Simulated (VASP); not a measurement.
Crystal: CrRu3.

```xyz
4
Lattice="3.8112 0.0000 0.0000 0.0000 3.8112 0.0000 0.0000 0.0000 3.8112" Properties=species:S:1:pos:R:3 pbc="T T T"
Ru    0.0000    1.9056    1.9056
Ru    1.9056    0.0000    1.9056
Ru    1.9056    1.9056    0.0000
Cr    0.0000    0.0000    0.0000
```

Base run:

```yaml
Program: VASP 6.6.1
Functional: PBE
Potentials_or_basis: VASP PAW PBE potentials, release 64 (Ru_pv, Cr_pv)
Cutoff: 500 eV
k_mesh: 5 × 5 × 5
Occupations: fermi-dirac, width 0.1 eV
Spin: no spin polarisation
```

Its results: band gap on the k mesh zero (bands 27 and 28 overlap by 2.56 eV); pressure -8.9 GPa.

Problem. The run is repeated on the same cell with these changes: dispersion from none to D3(BJ). What comes out?

Solution. Band gap on the k mesh zero (bands 27 and 28 overlap by 2.56 eV); pressure -15.6 GPa.

Dispersion adds attraction, which lowers the pressure at fixed volume and, as a term added to the energy, leaves the levels alone.

Caveats: the cell stands under tension; the run has no spin polarisation; three body term missing (at least some runs).

Wall times with 4 atoms in the input: PBE+D3(BJ) single point, 14 s; PBE single point, 18 s. They ran on one MPI rank of Intel Xeon Platinum 8559C (Emerald Rapids). Launch command: `mpirun -np 1 vasp_std > vasp.out`. Each time covers all that its run computed. The hosts were shared, so the times are rough.
